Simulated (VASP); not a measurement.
# MgSi4N2 (R-3m) in VASP: a series of runs

MgSi4N2 is run at these levels: PBE; tasks: single point.

All numbers are computed with VASP 6.6.1; they aren't measurements. Logs are shortened: lines on timing, memory, paths and dates and some standing lists are left out, and cuts for length are marked.

## (1) The cell of the first run

Symmetry: R-3m, No. 166, trigonal system. Conventional cell: a = 5.101 Å, b = 5.101 Å, c = 15.191 Å, α = 90.00°, β = 90.00°, γ = 120.00°. Within 3.9 Å of Mg (site symmetry -3m) lie 12 Si at 2.93 to 3.88 Å and 6 N at 3.06 Å. Si (site symmetry 2/m) has 6 Si at 2.55 Å and 2 Mg at 2.93 Å and 4 N at 3.06 Å within 3.4 Å. Si (site symmetry -3m) has 2 N at 1.69 Å within 2.2 Å. Within 2.2 Å of N (site symmetry 3m) lie 1 Si at 1.69 Å.

The cell was generated, and may not be a known phase.

## (2) Single point, PBE

INCAR

```
SYSTEM = MgSi4N2
  ALGO = Normal
  EDIFF = 1E-6
  ENCUT = 600
  GGA = PE
  GGA_COMPAT = .FALSE.
  ISIF = 2
  ISMEAR = 0
  LASPH = .TRUE.
  LCHARG = .FALSE.
  LREAL = .FALSE.
  LWAVE = .FALSE.
  NBANDS = 23
  NELM = 120
  PREC = Accurate
  SIGMA = 0.2
```

KPOINTS

```
k-points
0
G
  4 4 4
  0 0 0
```

POSCAR

```
MgSi4N2
1.0
    2.5506074912      1.4725939234      5.0635283699
   -2.5506074912      1.4725939234      5.0635283699
    0.0000000000     -2.9451878414      5.0635283715
Mg Si N
1 4 2
Direct
    0.5000000000      0.5000000000      0.5000000000
    0.5000000000      0.5000000000      0.0000000000
    0.0000000000      0.5000000000      0.5000000000
    0.5000000000      0.0000000000      0.5000000000
    0.0000000000      0.0000000000      0.0000000000
    0.1111759828      0.1111759828      0.1111759828
    0.8888240172      0.8888240172      0.8888240172
```

Potentials or basis: VASP PAW PBE potentials, release 64 (Mg, Si, N).

The run is started by

```sh
$ cat potpaw_PBE.64/Mg/POTCAR potpaw_PBE.64/Si/POTCAR potpaw_PBE.64/N/POTCAR > POTCAR
$ mpirun -np 1 vasp_std > vasp.out
```

OUTCAR:

```text
SYSTEM = MgSi4N2
   EDIFF = 1E-6
   ENCUT = 600
   GGA = PE
   ISIF = 2
   ISMEAR = 0
   LASPH = .TRUE.
   LREAL = .FALSE.
   NELM = 120
   PREC = Accurate

 ion  position               nearest neighbor table
   1  0.500  0.500  0.500-   2 2.93   2 2.93   4 2.93   3 2.93   4 2.93   3 2.93
   2  0.500  0.500  0.000-   3 2.55   4 2.55   4 2.55   3 2.55   5 2.55   5 2.55   1 2.93   1 2.93

   3  0.000  0.500  0.500-   2 2.55   5 2.55   5 2.55   2 2.55   4 2.55   4 2.55   1 2.93   1 2.93

   4  0.500  0.000  0.500-   2 2.55   5 2.55   2 2.55   5 2.55   3 2.55   3 2.55   1 2.93   1 2.93

   5  0.000  0.000  0.000-   6 1.69   7 1.69   3 2.55   4 2.55   3 2.55   4 2.55   2 2.55   2 2.55

   6  0.111  0.111  0.111-   5 1.69
   7  0.889  0.889  0.889-   5 1.69

  LATTYP: Found a trigonal (rhomboedric) cell.
 ALAT       =     5.8577684309
 COS(alpha) =     0.6208135069

  Lattice vectors:

 A1 = (   2.5506074912,   1.4725939234,   5.0635283699)
 A2 = (  -2.5506074912,   1.4725939234,   5.0635283699)
 A3 = (   0.0000000000,  -2.9451878414,   5.0635283715)

Analysis of symmetry for initial positions (statically):
=====================================================================
 Subroutine PRICEL returns:
 Original cell was already a primitive cell.

 Routine SETGRP: Setting up the symmetry group for a
 trigonal (rhombohedral) supercell.

 Subroutine GETGRP returns: Found 12 space group operations
 (whereof 12 operations were pure point group operations)
 out of a pool of 12 trial point group operations.

The static configuration has the point symmetry D_3d.

Analysis of symmetry for dynamics (positions and initial velocities):
=====================================================================
 Subroutine PRICEL returns:
 Original cell was already a primitive cell.

 Routine SETGRP: Setting up the symmetry group for a
 trigonal (rhombohedral) supercell.

 Subroutine GETGRP returns: Found 12 space group operations
 (whereof 12 operations were pure point group operations)
 out of a pool of 12 trial point group operations.

The dynamic configuration has the point symmetry D_3d.

 Subroutine INISYM returns: Found 12 space group operations
 (whereof 12 operations are pure point group operations),
 and found     1 'primitive' translations

[... 95 lines left out ...]
   NSW    =      0    number of steps for IOM
   IBRION =     -1    ionic relax: 0-MD 1-quasi-New 2-CG
   NFREE  =      0    steps in history (QN), initial steepest desc. (CG)
   ISIF   =      2    stress and relaxation
   ISYM   =      2    0-nonsym 1-usesym 2-fastsym
   POTIM  = 0.5000    time-step for ionic-motion
   TEBEG  =    0.0;   TEEND  =   0.0 temperature during run
   PSTRESS=    0.0 pullay stress
   NELECT =      28.0000    total number of electrons
   NUPDOWN=      -1.0000    fix difference up-down
   EMIN   =  10.00;   EMAX   =-10.00  energy-range for DOS
   EFERMI =   0.00;   METHOD = LEGACY
   ISMEAR =     0;   SIGMA  =   0.20  broadening in eV -4-tet -1-fermi 0-gaus
   EFERMI_NEDOS =   21; number of points for ismear=-14 and -15
   IALGO  =     38    algorithm
   IMIX   =      4    mixing-type and parameters
     AMIX     =   0.40;   BMIX     =  1.00
     AMIX_MAG =   1.60;   BMIX_MAG =  1.00
  volume/ion in A,a.u.               =      16.30       110.01
  Fermi-wavevector in a.u.,A,eV,Ry     =   1.024905  1.936790 14.291984  1.050431
  Thomas-Fermi vector in A             =   2.158717
   LORBIT       =      0    0 simple, 1 ext, 2 COOP (PROOUT), +10 PAW based schemes
   GGA     = PE    functional components
   LHFCALC =     F    Hartree Fock is set to
   AEXX    =    0.0000 exact exchange contribution
   IVDW    =     0    specifies the selected vdW correction
   LEPSILON=     F    determine dielectric tensor
   LRPA    =     F    only Hartree local field effects (RPA)
 non-spin polarized calculation
 Gauss-broadening in eV      SIGMA  =   0.20
  energy-cutoff  :      600.00
  volume of cell :      114.11
 maximum number of plane-waves:      3820
 NGX is ok and might be reduce to    48

 number of electron      28.0000001 magnetization

 Free energy of the ion-electron system (eV)
  ---------------------------------------------------
  ext. energy  EPLUGINS =         0.00000000
  ---------------------------------------------------
  free energy    TOTEN  =       -32.98706148 eV

  energy without entropy =      -32.87842662  energy(sigma->0) =      -32.93274405

 E-fermi :   5.0448     XC(G=0):  -9.6966

 val. band max:        5.0386402997   @ k =   0.5000   0.5000   0.5000
 cond. band min:       5.0871427512   @ k =   0.5000   0.2500   0.0000
 fundamental gap:      0.0485024515
 Fermi energy:         5.0447964117

 k-point     1 :       0.0000    0.0000    0.0000
  band No.  band energies     occupation
      1     -10.1074      2.00000
      2      -8.4554      2.00000
      3      -5.6200      2.00000
      4      -0.8228      2.00000
      5      -0.8228      2.00000
      6      -0.4671      2.00000
[... 327 lines left out ...]
     22      11.0776      0.00000
     23      11.0776      0.00000

------------------------ aborting loop because EDIFF is reached ----------------------------------------

  FORCE on cell =-STRESS in cart. coord.  units (eV):
  Direction    XX          YY          ZZ          XY          YZ          ZX
  --------------------------------------------------------------------------------------
  -------------------------------------------------------------------------------------
  Total       -0.2901362     -0.2901362      0.0822071      0.0000000      0.0000000      0.0000000
  in kB       -4.0736280     -4.0736280      1.1542206      0.0000000      0.0000000      0.0000000
  external PRESSURE =      -2.3310118 kB  Pullay stress =       0.0000000 kB

 VOLUME and BASIS-vectors are now :
 -----------------------------------------------------------------------------
  energy-cutoff  :      600.00
  volume of cell :      114.11
      direct lattice vectors                 reciprocal lattice vectors
     2.550607491  1.472593923  5.063528370     0.196031730  0.113178972  0.065830249
    -2.550607491  1.472593923  5.063528370    -0.196031730  0.113178972  0.065830249
     0.000000000 -2.945187841  5.063528372     0.000000000 -0.226357945  0.065830249

 POSITION                                       TOTAL-FORCE (eV/Angst)
 -----------------------------------------------------------------------------------
      0.00000      0.00000      7.59529         0.000000     -0.000000     -0.000000
      0.00000      1.47259      5.06353        -0.000000      0.000000     -0.000000
     -1.27530     -0.73630      5.06353         0.000000     -0.000000     -0.000000
      1.27530     -0.73630      5.06353         0.000000      0.000000     -0.000000
      0.00000      0.00000      0.00000         0.000000     -0.000000     -0.000000
      0.00000      0.00000      1.68883         0.000000     -0.000000     -0.042842
      0.00000      0.00000     13.50176         0.000000      0.000000      0.042842
 -----------------------------------------------------------------------------------
    total drift:                                0.000000      0.000000     -0.000000

  FREE ENERGIE OF THE ION-ELECTRON SYSTEM (eV)
  ---------------------------------------------------
  free  energy   TOTEN  =       -32.9870614791 eV

  energy  without entropy=      -32.8784266234  energy(sigma->0) =      -32.93274405
```

OSZICAR:

```text
N       E                     dE             d eps       ncg     rms          rms(c)
DAV:   1     0.906781135073E+02    0.90678E+02   -0.12599E+04   598   0.114E+03
DAV:   2    -0.276413527987E+02   -0.11832E+03   -0.10926E+03   774   0.191E+02
DAV:   3    -0.377662537469E+02   -0.10125E+02   -0.97796E+01   780   0.544E+01
DAV:   4    -0.379505786182E+02   -0.18432E+00   -0.18414E+00   724   0.812E+00
DAV:   5    -0.379541336637E+02   -0.35550E-02   -0.35547E-02   768   0.106E+00    0.149E+01
DAV:   6    -0.370806717830E+02    0.87346E+00   -0.67314E+01   789   0.359E+01    0.150E+01
DAV:   7    -0.330166216210E+02    0.40641E+01   -0.16244E+01   743   0.163E+01    0.464E+00
DAV:   8    -0.330085102687E+02    0.81114E-02   -0.17717E+00   738   0.717E+00    0.139E+00
DAV:   9    -0.329882068971E+02    0.20303E-01   -0.96638E-02   732   0.159E+00    0.568E-01
DAV:  10    -0.329874122964E+02    0.79460E-03   -0.17162E-02   777   0.789E-01    0.273E-01
DAV:  11    -0.329870416703E+02    0.37063E-03   -0.22037E-03   762   0.260E-01    0.921E-02
DAV:  12    -0.329870772924E+02   -0.35622E-04   -0.42515E-04   696   0.113E-01    0.424E-02
DAV:  13    -0.329870638876E+02    0.13405E-04   -0.10389E-04   807   0.526E-02    0.136E-02
DAV:  14    -0.329870622147E+02    0.16729E-05   -0.24012E-05   739   0.264E-02    0.710E-03
DAV:  15    -0.329870614791E+02    0.73564E-06   -0.25998E-06   429   0.959E-03
   1 F= -.32987061E+02 E0= -.32932744E+02  d E =-.108635E+00
```

stdout:

```text
POSCAR found type information on POSCAR MgSiN
 POSCAR found :  3 types and       7 ions
 scaLAPACK will be used
 LDA part: xc-table for (Slater+PW92), standard interpolation
 POSCAR, INCAR and KPOINTS ok, starting setup
 FFT: planning ... GRIDC
 FFT: planning ... GRID_SOFT
 FFT: planning ... GRID
 WAVECAR not read
 entering main loop
```

Run time: 68 s. Hardware: 1 thread of Intel Xeon 8481C, shared host; peak memory 0.33 GiB.

Results:

```
Free energy            : -32.9871 eV
Pressure               : -0.2 GPa
Largest force          : 0.043 eV/Å
Band gap on the k mesh : zero (bands 14 and 15 overlap by 0.41 eV)
```

Forces in eV/Å, atoms in the order of the input:
```
Mg   0.000  0.000  0.000
Si   0.000  0.000  0.000
Si   0.000  0.000  0.000
Si   0.000  0.000  0.000
Si   0.000  0.000  0.000
N    0.000  0.000 -0.043
N    0.000  0.000  0.043
```

Stress tensor (GPa, compression positive):
```
-0.41  0.00  0.00
 0.00 -0.41  0.00
 0.00  0.00  0.12
```

Caveat: the k points lie up to 0.37 Å⁻¹ apart.

## (3) Single point, PBE

This run uses another cell than the first one, of 14.44 Å³/atom.

INCAR

```
SYSTEM = MgSi4N2
ALGO = Normal ; EDIFF = 1E-6
ENCUT = 600 ; GGA = PE
GGA_COMPAT = .False. ; ISIF = 2
ISMEAR = 0 ; LASPH = .True.
LCHARG = .True. ; LELF = .True.
LREAL = .False. ; LVHAR = .True.
LWAVE = .False. ; NBANDS = 23
NELM = 120 ; PREC = Accurate
SIGMA = 0.2
```

KPOINTS

```
k-points
0
Gamma
  5 5 5
  0 0 0
```

POSCAR

```
MgSi4N2
1.0
    1.6821188927      0.9711717955     10.3124696355
   -1.6821188927      0.9711717955     10.3124696355
    0.0000000000     -1.9423435911     10.3124696355
Mg Si N
1 4 2
Direct
    0.0000000000      0.0000000000      0.0000000000
    0.7553975770      0.7553975770      0.7553975770
    0.8605931309      0.8605931309      0.8605931309
    0.2446024230      0.2446024230      0.2446024230
    0.1394068691      0.1394068691      0.1394068691
    0.7030278369      0.7030278369      0.7030278369
    0.2969721631      0.2969721631      0.2969721631
```

Potentials or basis: VASP PAW PBE potentials, release 64 (Mg, Si, N).

The run is started by

```sh
$ cat potpaw_PBE.64/Mg/POTCAR potpaw_PBE.64/Si/POTCAR potpaw_PBE.64/N/POTCAR > POTCAR
$ mpirun -np 1 vasp_std > vasp.out
```

Run time: 4 min. Hardware: 1 thread of Intel Xeon 8481C, shared host; peak memory 1.1 GiB.

The run converged. Its results:

- Free energy: -39.5703 eV
- Pressure: -0.2 GPa
- Largest force: 0.083 eV/Å
- Band gap on the k mesh: zero (bands 14 and 15 overlap by 2.18 eV)

Forces on the atoms (eV/Å):
```
Mg   0.000  0.000  0.000
Si   0.000  0.000  0.076
Si   0.000  0.000  0.006
Si   0.000  0.000 -0.076
Si   0.000  0.000 -0.006
N    0.000  0.000 -0.083
N    0.000  0.000  0.083
```

Stress tensor (GPa, compression positive):
```
-0.32  0.00  0.00
 0.00 -0.32  0.00
 0.00  0.00  0.12
```

Levels at points of the mesh, in eV from the Fermi level:
```
           k point  band 10  band 11  band 12  band 13  band 14  band 15  band 16  band 17  band 18  band 19
(0.00, 0.00, 0.00)    -0.34    -0.34     1.40     1.40     1.52     3.33     3.33     3.93     4.50     4.65
```

Caveat: the k points lie up to 0.43 Å⁻¹ apart, too coarse for converged energies and pressures of a metal.

The gap in the log of VASP goes by the Fermi energy; the results here count the filled bands.